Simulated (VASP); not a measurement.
# Li3ZrN2 (I4/mmm) in VASP: single point with PBE

Aim: the single point of Li3ZrN2 with PBE.

All numbers are computed with VASP 6.6.1; they aren't measurements. Logs are shortened: lines on timing, memory, paths and dates and some standing lists are left out, and cuts for length are marked.

**1. The cell of the first run**

Symmetry: I4/mmm, No. 139, tetragonal system. Conventional cell: a = 4.789 Å, b = 4.789 Å, c = 6.630 Å, α = 90.00°, β = 90.00°, γ = 90.00°. Li (site symmetry mmm) has 2 N at 1.66 Å within 2.2 Å. Li (site symmetry 4/mmm) has 4 Li at 2.39 Å and 8 N at 2.91 Å and 6 Zr at 3.31 to 3.39 Å within 3.4 Å. Zr (site symmetry 4/mmm) has 10 Li at 2.39 to 3.39 Å and 8 N at 2.91 Å within 3.4 Å. Within 2.2 Å of N (site symmetry -4m2) lie 2 Li at 1.66 Å.

The cell was generated, and may not be a known phase.

**2. Single point, PBE**

File INCAR:

```
SYSTEM = Li3ZrN2
PREC = Accurate
ENCUT = 750
EDIFF = 1E-6
ISMEAR = 0
SIGMA = 0.15
LREAL = .FALSE.
LASPH = .TRUE.
NELM = 120
ALGO = Normal
ISIF = 2
LWAVE = .FALSE.
LCHARG = .FALSE.
GGA = PE
NBANDS = 24
GGA_COMPAT = .FALSE.
```

File KPOINTS:

```
regular mesh
0
G
  4 4 4
  0 0 0
```

File POSCAR:

```
Li3ZrN2
1.0
   -2.3942639091      2.3942639091      3.3147628458
    2.3942639091     -2.3942639091      3.3147628458
    2.3942639091      2.3942639091     -3.3147628458
Li Zr N
3 1 2
Direct
    0.5000000000      0.0000000000      0.5000000000
    0.0000000000      0.5000000000      0.5000000000
    0.5000000000      0.5000000000      0.0000000000
    0.0000000000      0.0000000000      0.0000000000
    0.7500000000      0.2500000000      0.5000000000
    0.2500000000      0.7500000000      0.5000000000
```

Potentials or basis: VASP PAW PBE potentials, release 64 (Li_sv, Zr_sv, N).

On the command line:

```bash
> cat potpaw_PBE.64/Li_sv/POTCAR potpaw_PBE.64/Zr_sv/POTCAR potpaw_PBE.64/N/POTCAR > POTCAR
> mpirun -np 1 vasp_std > vasp.out
```

OUTCAR:

```text
SYSTEM = Li3ZrN2
   PREC = Accurate
   ENCUT = 750
   EDIFF = 1E-6
   ISMEAR = 0
   LREAL = .FALSE.
   LASPH = .TRUE.
   NELM = 120
   ISIF = 2
   GGA = PE

 ion  position               nearest neighbor table
   1  0.500  0.000  0.500-   5 1.66   6 1.66   3 2.39   4 2.39   3 2.39   4 2.39
   2  0.000  0.500  0.500-   5 1.66   6 1.66   3 2.39   4 2.39   4 2.39   3 2.39
   3  0.500  0.500  0.000-   1 2.39   2 2.39   1 2.39   2 2.39
   4  0.000  0.000  0.000-   1 2.39   2 2.39   2 2.39   1 2.39
   5  0.750  0.250  0.500-   1 1.66   2 1.66
   6  0.250  0.750  0.500-   1 1.66   2 1.66

  LATTYP: Found a body centered tetragonal cell.
 ALAT       =     4.7885278182
 C/A-ratio  =     1.3844600978

  Lattice vectors:

 A1 = (  -2.3942639091,   2.3942639091,   3.3147628458)
 A2 = (   2.3942639091,  -2.3942639091,   3.3147628458)
 A3 = (   2.3942639091,   2.3942639091,  -3.3147628458)

Analysis of symmetry for initial positions (statically):
=====================================================================
 Subroutine PRICEL returns:
 Original cell was already a primitive cell.

 Routine SETGRP: Setting up the symmetry group for a
 body centered tetragonal supercell.

 Subroutine GETGRP returns: Found 16 space group operations
 (whereof 16 operations were pure point group operations)
 out of a pool of 16 trial point group operations.

The static configuration has the point symmetry D_4h.

Analysis of symmetry for dynamics (positions and initial velocities):
=====================================================================
 Subroutine PRICEL returns:
 Original cell was already a primitive cell.

 Routine SETGRP: Setting up the symmetry group for a
 body centered tetragonal supercell.

 Subroutine GETGRP returns: Found 16 space group operations
 (whereof 16 operations were pure point group operations)
 out of a pool of 16 trial point group operations.

The dynamic configuration has the point symmetry D_4h.

 Subroutine INISYM returns: Found 16 space group operations
 (whereof 16 operations are pure point group operations),
 and found     1 'primitive' translations

----------------------------------------------------------------------------------------

                                     Primitive cell

  volume of cell :      76.0075

  direct lattice vectors                    reciprocal lattice vectors
    -2.394263909  2.394263909  3.314762846     0.000000000  0.208832451  0.150840354
     2.394263909 -2.394263909  3.314762846     0.208832451  0.000000000  0.150840354
     2.394263909  2.394263909 -3.314762846     0.208832451  0.208832451  0.000000000

  length of vectors
     4.738422950  4.738422950  4.738422950     0.257611733  0.257611733  0.295333684

  position of ions in fractional coordinates (direct lattice)
     0.500000000  0.000000000  0.500000000
     0.000000000  0.500000000  0.500000000
     0.500000000  0.500000000  0.000000000
     0.000000000  0.000000000  0.000000000
     0.750000000  0.250000000  0.500000000
     0.250000000  0.750000000  0.500000000

  ion indices of the primitive-cell ions
   primitive index   ion index
                 1           1
                 2           2
                 3           3
                 4           4
                 5           5
                 6           6

----------------------------------------------------------------------------------------

 KPOINTS: regular mesh

Automatic generation of k-mesh.
 Grid dimensions read from file:
 generate k-points for:    4    4    4

 Generating k-lattice:

  Cartesian coordinates                     Fractional coordinates (reciprocal lattice)
     0.000000000  0.052208113  0.037710088     0.250000000  0.000000000  0.000000000
     0.052208113  0.000000000  0.037710088     0.000000000  0.250000000  0.000000000
     0.052208113  0.052208113  0.000000000     0.000000000  0.000000000  0.250000000

  Length of vectors
     0.064402933  0.064402933  0.073833421

  Shift w.r.t. Gamma in fractional coordinates (k-lattice)
     0.000000000  0.000000000  0.000000000

 Subroutine IBZKPT returns following result:
 ===========================================

 Found     13 irreducible k-points:

 Following reciprocal coordinates:
            Coordinates               Weight
  0.000000  0.000000  0.000000      1.000000
  0.250000  0.000000  0.000000      8.000000
  0.500000  0.000000  0.000000      4.000000
  0.250000  0.250000  0.000000      8.000000
  0.500000  0.250000  0.000000     16.000000
 -0.250000  0.250000  0.000000      4.000000
  0.500000  0.500000  0.000000      2.000000
  0.250000  0.250000  0.250000      2.000000
 -0.250000  0.250000  0.250000      4.000000
  0.500000  0.500000  0.250000      4.000000
 -0.250000  0.500000  0.250000      8.000000
 -0.250000 -0.250000  0.250000      2.000000
  0.500000  0.500000  0.500000      1.000000
   k-points           NKPTS =     13   k-points in BZ     NKDIM =     13   number of bands    NBANDS=     24
   number of dos      NEDOS =    301   number of ions     NIONS =      6
   total plane-waves  NPLWV =  74088
   dimension x,y,z NGX =    42 NGY =   42 NGZ =   42
   dimension x,y,z NGXF=    84 NGYF=   84 NGZF=   84
   ions per type =               3   1   2
   NGX,Y,Z   is equivalent  to a cutoff of  14.74, 14.74, 14.74 a.u.
   NGXF,Y,Z  is equivalent  to a cutoff of  29.47, 29.47, 29.47 a.u.
 SYSTEM =  Li3ZrN2
   PREC   = accura    normal or accurate (medium, high low for compatibility)
   ISTART =      0    job   : 0-new  1-cont  2-samecut
   ICHARG =      2    charge: 1-file 2-atom 10-const
   ISPIN  =      1    spin polarized calculation?
   LNONCOLLINEAR =      F non collinear calculations
   LSORBIT =      F    spin-orbit coupling
   LASPH  =      T    aspherical Exc in radial PAW
   ENCUT  =  750.0 eV  55.12 Ry    7.42 a.u.  10.58 10.58 10.58*2*pi/ulx,y,z
   NELM   =    120;   NELMIN=  2; NELMDL= -5     # of ELM steps
   EDIFF  = 0.1E-05   stopping-criterion for ELM
   LREAL  =      F    real-space projection
   EDIFFG = 0.1E-04   stopping-criterion for IOM
   NSW    =      0    number of steps for IOM
   IBRION =     -1    ionic relax: 0-MD 1-quasi-New 2-CG
   NFREE  =      0    steps in history (QN), initial steepest desc. (CG)
   ISIF   =      2    stress and relaxation
   ISYM   =      2    0-nonsym 1-usesym 2-fastsym
   POTIM  = 0.5000    time-step for ionic-motion
   TEBEG  =    0.0;   TEEND  =   0.0 temperature during run
   PSTRESS=    0.0 pullay stress
   NELECT =      31.0000    total number of electrons
   NUPDOWN=      -1.0000    fix difference up-down
   EMIN   =  10.00;   EMAX   =-10.00  energy-range for DOS
   EFERMI =   0.00;   METHOD = LEGACY
   ISMEAR =     0;   SIGMA  =   0.15  broadening in eV -4-tet -1-fermi 0-gaus
   EFERMI_NEDOS =   21; number of points for ismear=-14 and -15
   IALGO  =     38    algorithm
   IMIX   =      4    mixing-type and parameters
     AMIX     =   0.40;   BMIX     =  1.00
     AMIX_MAG =   1.60;   BMIX_MAG =  1.00
  volume/ion in A,a.u.               =      12.67        85.49
  Fermi-wavevector in a.u.,A,eV,Ry     =   1.214069  2.294257 20.054479  1.473963
  Thomas-Fermi vector in A             =   2.349500
   LORBIT       =      0    0 simple, 1 ext, 2 COOP (PROOUT), +10 PAW based schemes
   GGA     = PE    functional components
   LHFCALC =     F    Hartree Fock is set to
   AEXX    =    0.0000 exact exchange contribution
   IVDW    =     0    specifies the selected vdW correction
   LEPSILON=     F    determine dielectric tensor
   LRPA    =     F    only Hartree local field effects (RPA)
 non-spin polarized calculation
 Gauss-broadening in eV      SIGMA  =   0.15
  energy-cutoff  :      750.00
  volume of cell :       76.01
 maximum number of plane-waves:      3572
   NGX = 21   NGY = 21   NGZ = 21

 number of electron      31.0000008 magnetization

 Free energy of the ion-electron system (eV)
  ---------------------------------------------------
  ext. energy  EPLUGINS =         0.00000000
  ---------------------------------------------------
  free energy    TOTEN  =       -26.31531632 eV

  energy without entropy =      -26.28350779  energy(sigma->0) =      -26.29941205

 E-fermi :   4.6214     XC(G=0):  -9.7092

 val. band max:        4.5611213088   @ k =   0.0000   0.0000   0.0000
 cond. band min:       4.6804612916   @ k =   0.5000   0.0000   0.0000
 fundamental gap:      0.1193399828
 Fermi energy:         4.6214241943

 k-point     1 :       0.0000    0.0000    0.0000
  band No.  band energies     occupation
      1     -45.8144      2.00000
      2     -42.6209      2.00000
      3     -39.7362      2.00000
      4     -39.7347      2.00000
      5     -23.8220      2.00000
      6     -23.8220      2.00000
[... 16 lines left out ...]
     23       7.6475      0.00000
     24       9.1930      0.00000

 k-point     2 :       0.2500    0.0000    0.0000
  band No.  band energies     occupation
      1     -45.8131      2.00000
      2     -42.6207      2.00000
      3     -39.7390      2.00000
      4     -39.7357      2.00000
      5     -23.8231      2.00000
      6     -23.8132      2.00000
[... 16 lines left out ...]
     23       8.5621      0.00000
     24      10.0266      0.00000

 k-point     3 :       0.5000    0.0000    0.0000
  band No.  band energies     occupation
      1     -45.8118      2.00000
      2     -42.6205      2.00000
      3     -39.7423      2.00000
      4     -39.7361      2.00000
      5     -23.8242      2.00000
      6     -23.8046      2.00000
[... 16 lines left out ...]
     23      10.8092      0.00000
     24      11.0390      0.00000
[... 217 lines left out ...]
 k-point    12 :      -0.2500   -0.2500    0.2500
  band No.  band energies     occupation
      1     -45.8141      2.00000
      2     -42.6209      2.00000
      3     -39.7376      2.00000
      4     -39.7333      2.00000
      5     -23.8248      2.00000
      6     -23.8248      2.00000
[... 16 lines left out ...]
     23       9.0809      0.00000
     24       9.3028      0.00000

 k-point    13 :       0.5000    0.5000    0.5000
  band No.  band energies     occupation
      1     -45.8137      2.00000
      2     -42.6209      2.00000
      3     -39.7404      2.00000
      4     -39.7304      2.00000
      5     -23.8276      2.00000
      6     -23.8276      2.00000
[... 16 lines left out ...]
     23       9.8464      0.00000
     24       9.8464      0.00000

------------------------ aborting loop because EDIFF is reached ----------------------------------------

  FORCE on cell =-STRESS in cart. coord.  units (eV):
  Direction    XX          YY          ZZ          XY          YZ          ZX
  --------------------------------------------------------------------------------------
  -------------------------------------------------------------------------------------
  Total       -0.0714587     -0.0714587      0.3142833      0.0000000     -0.0000000      0.0000000
  in kB       -1.5062924     -1.5062924      6.6248399      0.0000000     -0.0000000      0.0000000
  external PRESSURE =       1.2040850 kB  Pullay stress =       0.0000000 kB

 VOLUME and BASIS-vectors are now :
 -----------------------------------------------------------------------------
  energy-cutoff  :      750.00
  volume of cell :       76.01
      direct lattice vectors                 reciprocal lattice vectors
    -2.394263909  2.394263909  3.314762846     0.000000000  0.208832451  0.150840354
     2.394263909 -2.394263909  3.314762846     0.208832451  0.000000000  0.150840354
     2.394263909  2.394263909 -3.314762846     0.208832451  0.208832451  0.000000000

 POSITION                                       TOTAL-FORCE (eV/Angst)
 -----------------------------------------------------------------------------------
      0.00000      2.39426      0.00000         0.000000     -0.000000     -0.000000
      2.39426      0.00000      0.00000         0.000000     -0.000000     -0.000000
      0.00000      0.00000      3.31476         0.000000     -0.000000     -0.000000
      0.00000      0.00000      0.00000         0.000000     -0.000000     -0.000000
      0.00000      2.39426      1.65738         0.000000     -0.000000      0.000000
      2.39426      0.00000      1.65738        -0.000000      0.000000      0.000000
 -----------------------------------------------------------------------------------
    total drift:                               -0.000000     -0.000000      0.000000

  FREE ENERGIE OF THE ION-ELECTRON SYSTEM (eV)
  ---------------------------------------------------
  free  energy   TOTEN  =       -26.3153163173 eV

  energy  without entropy=      -26.2835077927  energy(sigma->0) =      -26.29941205
```

It took 73 s on 1 thread of Intel Xeon 8481C, shared host; peak memory 0.27 GiB.

Results:

| Item | Value |
| --- | --- |
| Free energy | -26.3153 eV |
| Pressure | 0.1 GPa |
| Band gap on the k mesh | zero (an odd number of electrons rules out a gap without spin polarisation) |

Stress tensor (GPa, compression positive):
```
-0.15  0.00  0.00
 0.00 -0.15  0.00
 0.00  0.00  0.66
```

Caveat: the k points lie up to 0.40 Å⁻¹ apart, too coarse for converged energies and pressures of a metal.

The gap in the log of VASP goes by the Fermi energy; the results here count the filled bands.